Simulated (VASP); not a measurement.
# Al8H in VASP: notebook

Al8H is run at these levels: PBEsol; tasks: relaxation of the atoms, single point.

Program: VASP 6.6.1. These are calculated values, not measurements. Logs are shortened: lines on timing, memory, paths and dates and some standing lists are left out, and cuts for length are marked.

### Step 1. The cell of the first run

The cell holds a slab with vacuum, 9 atoms: a = 2.836 Å, b = 2.836 Å, c = 35.314 Å, α = 90.00°, β = 90.00°, γ = 120.00°.

### Step 2. Relaxation of the atoms, PBEsol

File INCAR:

```
ALGO     = Normal         # electronic algorithm
DIPOL    = 0.5 0.5 0.495
EDIFF    = 1E-7           # SCF threshold, eV
EDIFFG   = -0.03          # ionic threshold
ENCUT    = 450            # plane-wave cutoff, eV
GGA      = PS             # functional
GGA_COMPAT= False        
IBRION   = 2              # ionic algorithm
IDIPOL   = 3            
ISIF     = 2              # what is computed and relaxed
ISMEAR   = 0              # smearing method
ISYM     = -1           
KPAR     = 1            
LASPH    = True           # aspherical terms in the spheres
LCHARG   = False          # write CHGCAR
LDIPOL   = True         
LREAL    = False          # projectors in reciprocal space
LWAVE    = False          # write WAVECAR
NELM     = 120            # most SCF steps
NELMDL   = -8           
NELMIN   = 4            
NSW      = 90             # ionic steps
PREC     = Accurate       # precision mode
SIGMA    = 0.1            # smearing width, eV
```

File KPOINTS:

```
explicit points
72
Reciprocal
  0.04166667   0.04166667   0.00000000 2
  0.04166667   0.12500000   0.00000000 2
  0.04166667   0.20833333   0.00000000 2
  0.04166667   0.29166667   0.00000000 2
  0.04166667   0.37500000   0.00000000 2
  0.04166667   0.45833333   0.00000000 2
  0.04166667   0.54166667   0.00000000 2
  0.04166667   0.62500000   0.00000000 2
  0.04166667   0.70833333   0.00000000 2
  0.04166667   0.79166667   0.00000000 2
  0.04166667   0.87500000   0.00000000 2
  0.04166667   0.95833333   0.00000000 2
  0.12500000   0.04166667   0.00000000 2
  0.12500000   0.12500000   0.00000000 2
  0.12500000   0.20833333   0.00000000 2
  0.12500000   0.29166667   0.00000000 2
  0.12500000   0.37500000   0.00000000 2
  0.12500000   0.45833333   0.00000000 2
  0.12500000   0.54166667   0.00000000 2
  0.12500000   0.62500000   0.00000000 2
  0.12500000   0.70833333   0.00000000 2
  0.12500000   0.79166667   0.00000000 2
  0.12500000   0.87500000   0.00000000 2
  0.12500000   0.95833333   0.00000000 2
  0.20833333   0.04166667   0.00000000 2
  0.20833333   0.12500000   0.00000000 2
  0.20833333   0.20833333   0.00000000 2
  0.20833333   0.29166667   0.00000000 2
  0.20833333   0.37500000   0.00000000 2
  0.20833333   0.45833333   0.00000000 2
  0.20833333   0.54166667   0.00000000 2
  0.20833333   0.62500000   0.00000000 2
  0.20833333   0.70833333   0.00000000 2
  0.20833333   0.79166667   0.00000000 2
  0.20833333   0.87500000   0.00000000 2
  0.20833333   0.95833333   0.00000000 2
  0.29166667   0.04166667   0.00000000 2
  0.29166667   0.12500000   0.00000000 2
  0.29166667   0.20833333   0.00000000 2
  0.29166667   0.29166667   0.00000000 2
  0.29166667   0.37500000   0.00000000 2
  0.29166667   0.45833333   0.00000000 2
  0.29166667   0.54166667   0.00000000 2
  0.29166667   0.62500000   0.00000000 2
  0.29166667   0.70833333   0.00000000 2
  0.29166667   0.79166667   0.00000000 2
  0.29166667   0.87500000   0.00000000 2
  0.29166667   0.95833333   0.00000000 2
  0.37500000   0.04166667   0.00000000 2
  0.37500000   0.12500000   0.00000000 2
  0.37500000   0.20833333   0.00000000 2
  0.37500000   0.29166667   0.00000000 2
  0.37500000   0.37500000   0.00000000 2
  0.37500000   0.45833333   0.00000000 2
  0.37500000   0.54166667   0.00000000 2
  0.37500000   0.62500000   0.00000000 2
  0.37500000   0.70833333   0.00000000 2
  0.37500000   0.79166667   0.00000000 2
  0.37500000   0.87500000   0.00000000 2
  0.37500000   0.95833333   0.00000000 2
  0.45833333   0.04166667   0.00000000 2
  0.45833333   0.12500000   0.00000000 2
  0.45833333   0.20833333   0.00000000 2
  0.45833333   0.29166667   0.00000000 2
  0.45833333   0.37500000   0.00000000 2
  0.45833333   0.45833333   0.00000000 2
  0.45833333   0.54166667   0.00000000 2
  0.45833333   0.62500000   0.00000000 2
  0.45833333   0.70833333   0.00000000 2
  0.45833333   0.79166667   0.00000000 2
  0.45833333   0.87500000   0.00000000 2
  0.45833333   0.95833333   0.00000000 2
```

File POSCAR:

```
Al8H
1.0
    2.8362844922      0.0000000000      0.0000000000
   -1.4181422461      2.4562944226      0.0000000000
    0.0000000000      0.0000000000     35.3137615421
Al H
8 1
Selective dynamics
Direct
    0.3333333333      0.6666666667      0.2406993656  F F F
    0.0000000000      0.0000000000      0.3066945262  F F F
    0.6666666667      0.3333333333      0.3726896867  F F F
    0.0000000000      0.0000000000      0.4386848473  F F F
    0.3333333333      0.6666666667      0.5041562492  T T T
    0.0000000000      0.0000000000      0.5704373706  T T T
    0.6666666667      0.3333333333      0.6367922409  T T T
    0.0000000000      0.0000000000      0.7041304592  T T T
    0.3333333333      0.6666666667      0.6769455896  T T T
```

Potentials or basis: VASP PAW PBE potentials, release 64 (Al, H).

Run with:

```sh
> cat potpaw_PBE.64/Al/POTCAR potpaw_PBE.64/H/POTCAR > POTCAR
> mpirun -np 4 vasp_std > vasp.out
```

OUTCAR:

```text
EDIFF = 1E-7
   EDIFFG = -0.03
   ENCUT = 450
   GGA = PS
   IBRION = 2
   ISIF = 2
   ISMEAR = 0
   ISYM = -1
   LASPH = True
   LREAL = False
   NELM = 120
   NELMDL = -8
   NELMIN = 4
   NSW = 90
   PREC = Accurate

 ion  position               nearest neighbor table
   1  0.333  0.667  0.241-   2 2.85   2 2.85   2 2.85
   2  0.000  0.000  0.307-   3 2.85   3 2.85   3 2.85   1 2.85   1 2.85   1 2.85
   3  0.667  0.333  0.373-   2 2.85   2 2.85   2 2.85   4 2.85   4 2.85   4 2.85
   4  0.000  0.000  0.439-   5 2.83   5 2.83   5 2.83   3 2.85   3 2.85   3 2.85
   5  0.333  0.667  0.504-   4 2.83   4 2.83   4 2.83   6 2.86   6 2.86   6 2.86
   6  0.000  0.000  0.570-   5 2.86   5 2.86   5 2.86   7 2.86   7 2.86   7 2.86
   7  0.667  0.333  0.637-   6 2.86   6 2.86   6 2.86   8 2.89   8 2.89   8 2.89
   8  0.000  0.000  0.704-   9 1.90   9 1.90   9 1.90   7 2.89   7 2.89   7 2.89
   9  0.333  0.667  0.677-   8 1.90   8 1.90   8 1.90

IMPORTANT INFORMATION: All symmetrisations will be switched off!
NOSYMM: (Re-)initialisation of all symmetry stuff for point group C_1.

----------------------------------------------------------------------------------------

                                     Primitive cell

  volume of cell :     246.0221

  direct lattice vectors                    reciprocal lattice vectors
     2.836284492  0.000000000  0.000000000     0.352573941  0.203558659  0.000000000
    -1.418142246  2.456294423  0.000000000     0.000000000  0.407117319  0.000000000
     0.000000000  0.000000000 35.313761542     0.000000000  0.000000000  0.028317572

  length of vectors
     2.836284492  2.836284492 35.313761542     0.407117319  0.407117319  0.028317572

  position of ions in fractional coordinates (direct lattice)
     0.333333333  0.666666667  0.240699366
     0.000000000  0.000000000  0.306694526
     0.666666667  0.333333333  0.372689687
     0.000000000  0.000000000  0.438684847
     0.333333333  0.666666667  0.504156249
     0.000000000  0.000000000  0.570437371
     0.666666667  0.333333333  0.636792241
     0.000000000  0.000000000  0.704130459
     0.333333333  0.666666667  0.676945590

  ion indices of the primitive-cell ions
   primitive index   ion index
                 1           1
                 2           2
                 3           3
                 4           4
                 5           5
                 6           6
                 7           7
                 8           8
                 9           9

[... 86 lines left out ...]
 Gauss-broadening in eV      SIGMA  =   0.10
  energy-cutoff  :      450.00
  volume of cell :      246.02
 maximum number of plane-waves:      5413
 NGX is ok and might be reduce to    20

--------------------------------------- Ionic step        1  -------------------------------------------

 number of electron      24.9999999 magnetization

 Free energy of the ion-electron system (eV)
  ---------------------------------------------------
  ext. energy  EPLUGINS =         0.00000000
  ---------------------------------------------------
  free energy    TOTEN  =       -34.40235342 eV

  energy without entropy =      -34.38851659  energy(sigma->0) =      -34.39543500

------------------------ aborting loop because EDIFF is reached ----------------------------------------

  FORCE on cell =-STRESS in cart. coord.  units (eV):
  Direction    XX          YY          ZZ          XY          YZ          ZX
  --------------------------------------------------------------------------------------
  -------------------------------------------------------------------------------------
  Total       -0.2968333     -0.0433324      1.8959620      0.2195382     -0.0385010      0.0666856
  in kB       -1.9330766     -0.2821947     12.3471297      1.4297053     -0.2507311      0.4342789
  external PRESSURE =       3.3772862 kB  Pullay stress =       0.0000000 kB
[... 110 lines left out ...]
  FREE ENERGIE OF THE ION-ELECTRON SYSTEM (eV)
  ---------------------------------------------------
  free  energy   TOTEN  =       -34.5301423825 eV

  energy  without entropy=      -34.5156658076  energy(sigma->0) =      -34.52290410

 dipolmoment           0.000000      0.000000      0.003625 electrons x Angstroem

 vacuum level on the upper side and lower side of the slab       (xc-potential included)        -0.158        -0.032

[... ionic steps 4 to 9 ...]

--------------------------------------- Ionic step       10  -------------------------------------------

 number of electron      25.0000000 magnetization

------------------------ aborting loop because EDIFF is reached ----------------------------------------
[... 81 lines left out ...]
--------------------------------------- Ionic step       12  -------------------------------------------

 number of electron      25.0000000 magnetization

 dipolmoment           0.000000      0.000000     -0.008455 electrons x Angstroem

 Free energy of the ion-electron system (eV)
  ---------------------------------------------------
  ext. energy  EPLUGINS =         0.00000000
  ---------------------------------------------------
  free energy    TOTEN  =       -34.55808722 eV

  energy without entropy =      -34.54308267  energy(sigma->0) =      -34.55058495

 E-fermi :   2.5395     XC(G=0):  -6.0699

 val. band max:        2.5167728507   @ k =   0.1250   0.4583   0.0000
 cond. band min:       2.5457475107   @ k =   0.4583   0.4583   0.0000
 fundamental gap:      0.0289746600
 Fermi energy:         2.5395407004

 k-point     1 :       0.0417    0.0417    0.0000
  band No.  band energies     occupation
      1      -9.2387      2.00000
      2      -8.4105      2.00000
      3      -7.9520      2.00000
      4      -7.2777      2.00000
      5      -6.4001      2.00000
      6      -5.3634      2.00000
[... 541 lines left out ...]
     19       8.7752      0.00000
     20       9.1707      0.00000

 [... further k-points ...]

------------------------ aborting loop because EDIFF is reached ----------------------------------------

 vacuum level on the upper side and lower side of the slab       (xc-potential included)        -0.118         0.099

  FORCE on cell =-STRESS in cart. coord.  units (eV):
  Direction    XX          YY          ZZ          XY          YZ          ZX
  --------------------------------------------------------------------------------------
  -------------------------------------------------------------------------------------
  Total       -1.3761198     -1.0515306      0.1483851      0.2811024     -0.0210260      0.0364181
  in kB       -8.9617460     -6.8479141      0.9663325      1.8306319     -0.1369282      0.2371667
  external PRESSURE =      -4.9477758 kB  Pullay stress =       0.0000000 kB
[... 24 lines left out ...]
  FREE ENERGIE OF THE ION-ELECTRON SYSTEM (eV)
  ---------------------------------------------------
  free  energy   TOTEN  =       -34.5580872247 eV

  energy  without entropy=      -34.5430826678  energy(sigma->0) =      -34.55058495

 reached required accuracy - stopping structural energy minimisation

 vacuum level on the upper side and lower side of the slab         6.411         6.630
```

It took 8.4 min on 4 MPI ranks of Intel Xeon 6975P-C (Granite Rapids), shared host; peak memory 0.24 GiB.

Results:

```
Free energy               : -34.5581 eV
Energy gained by relaxing : 17.3 meV/atom
Ionic steps               : 12
Band gap on the k mesh    : zero (an odd number of electrons rules out a gap without spin polarisation)
```

Step by step:
| step | energy change (eV) | largest force on free atoms (eV/Å) | pressure (GPa) |
| --- | --- | --- | --- |
| 1 | 0.0000 | 0.9636 | 0.34 |
| 2 | -0.0579 | 0.7028 | 0.15 |
| 3 | -0.1278 | 0.2572 | -0.22 |
| 4 | -0.1287 | 0.3154 | -0.25 |
| 5 | -0.1412 | 0.1897 | -0.33 |
| 6 | -0.1474 | 0.1516 | -0.42 |
| 7 | -0.1510 | 0.1016 | -0.45 |
| 8 | -0.1525 | 0.0808 | -0.47 |
| 9 | -0.1536 | 0.0640 | -0.48 |
| 10 | -0.1554 | 0.0379 | -0.50 |
| 11 | -0.1555 | 0.0427 | -0.50 |
| 12 | -0.1557 | 0.0229 | -0.49 |

Final structure:
```
CELL_PARAMETERS angstrom
2.83628 0.00000 0.00000
-1.41814 2.45629 0.00000
0.00000 0.00000 35.31376
ATOMIC_POSITIONS crystal
Al 0.33333 0.66667 0.24070
Al 0.00000 0.00000 0.30669
Al 0.66667 0.33333 0.37269
Al 0.00000 0.00000 0.43868
Al 0.33419 0.66581 0.50454
Al 0.00050 0.99950 0.57086
Al 0.66617 0.33383 0.63628
Al 0.00101 0.99899 0.71176
H 0.33282 0.66718 0.67138
```

Caveat: the PAW data sets were made with another functional, which shifts forces and pressure a little.

### Step 3. Single point, PBEsol

File INCAR:

```
PREC     = Accurate       # precision mode
ENCUT    = 520            # plane-wave cutoff, eV
EDIFF    = 1E-6           # SCF threshold, eV
ISMEAR   = 0              # smearing method
SIGMA    = 0.1            # smearing width, eV
LREAL    = False          # projectors in reciprocal space
LASPH    = True           # aspherical terms in the spheres
NELM     = 60             # most SCF steps
ALGO     = Normal         # electronic algorithm
ISIF     = 2              # what is computed and relaxed
LWAVE    = False          # write WAVECAR
LCHARG   = False          # write CHGCAR
LDIPOL   = True         
IDIPOL   = 3            
DIPOL    = 0.5 0.5 0.495
GGA      = PS             # functional
NBANDS   = 22             # bands
ISYM     = 0
```

File KPOINTS:

```
Automatic mesh
0
Gamma
  12 12 1
  0.5 0.5 0
```

File POSCAR:

```
Al8H
1.0
    2.8362844922      0.0000000000      0.0000000000
   -1.4181422461      2.4562944226      0.0000000000
    0.0000000000      0.0000000000     35.3137615421
Al H
8 1
Direct
    0.3333333333      0.6666666667      0.2406993656
    0.0000000000      0.0000000000      0.3066945262
    0.6666666667      0.3333333333      0.3726896867
    0.0000000000      0.0000000000      0.4386848473
    0.3345586233      0.6654413767      0.5045946440
    0.0016820796     -0.0016820796      0.5712777797
    0.6677928910      0.3322071090      0.6367771481
    0.0068504639     -0.0068504639      0.7125350474
    0.3364253202      0.6635746798      0.6723101610
```

Potentials or basis: VASP PAW PBE potentials, release 64 (Al, H).

Run with:

```sh
> cat potpaw_PBE.64/Al/POTCAR potpaw_PBE.64/H/POTCAR > POTCAR
> mpirun -np 1 vasp_std > vasp.out
```

Run time: 24 min. Hardware: 1 thread of Intel Xeon 6975P-C (Granite Rapids), shared host; peak memory 1 GiB.

It converged, with:

| Quantity | Value |
| --- | --- |
| Free energy | -34.5591 eV |
| Largest force | 0.050 eV/Å |
| Band gap on the k mesh | zero (an odd number of electrons rules out a gap without spin polarisation) |

Forces in eV/Å, atoms in the order of the input:
```
Al   0.000  0.000 -0.024
Al   0.000  0.000  0.001
Al   0.000  0.000 -0.020
Al   0.003 -0.002  0.050
Al  -0.002  0.001  0.011
Al  -0.002  0.001 -0.004
Al   0.007 -0.004  0.005
Al  -0.005  0.003 -0.019
H   -0.001  0.001  0.000
```

Levels at points of the mesh, in eV from the Fermi level:
```csv
k point,band 8,band 9,band 10,band 11,band 12,band 13,band 14,band 15,band 16,band 17
"(0.04, 0.04, 0.00)",-5.66,-4.35,-2.74,-1.05,0.60,2.09,3.33,3.94,4.59,4.67
```

Caveat: the PAW data sets were made with another functional, which shifts forces and pressure a little.

The gap in the log of VASP goes by the Fermi energy; the results here count the filled bands.